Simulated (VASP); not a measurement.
A run of VASP 6.6.1:

File INCAR:

```
PREC = Accurate ; ENCUT = 600
EDIFF = 1E-7 ; ISMEAR = 0
SIGMA = 0.01 ; LREAL = False
LASPH = True ; NELM = 60
ALGO = Normal ; ISIF = 3
LWAVE = False ; LCHARG = False
IBRION = 2 ; NSW = 80
EDIFFG = -0.001 ; PSTRESS = 70.0
```

The input KPOINTS:

```
Automatic mesh
0
Gamma
  12 12 6
```

The input POSCAR:

```
GaN
1.0
    3.1518084869      0.0000000000      0.0000000000
   -1.5759042435      2.7295462175      0.0000000000
    0.0000000000      0.0000000000      5.1384146329
Ga N
2 2
Direct
    0.3333333333      0.6666666667     -0.0007033891
    0.6666666667      0.3333333333      0.4992966109
    0.3333333333      0.6666666667      0.3757033891
    0.6666666667      0.3333333333      0.8757033891
```

Potentials or basis: VASP PAW LDA potentials, release 64 (Ga_d, N).

Run with:

```bash
$ cat potpaw_LDA.64/Ga_d/POTCAR potpaw_LDA.64/N/POTCAR > POTCAR
$ mpirun -np 1 vasp_std > vasp.out
```

Hardware: 1 thread of Intel(R) Xeon(R) Platinum 8259CL CPU @ 2.50GHz (Skylake/Cascade Lake) (shared host).

Question: How long does it take, and how much memory?

Answer: Wall time 6.7 min on 1 thread of Intel(R) Xeon(R) Platinum 8259CL CPU @ 2.50GHz (Skylake/Cascade Lake), with other jobs on the host, peak memory 0.22 GiB. Counts: scf iterations 61, k points 76, ion steps 9.
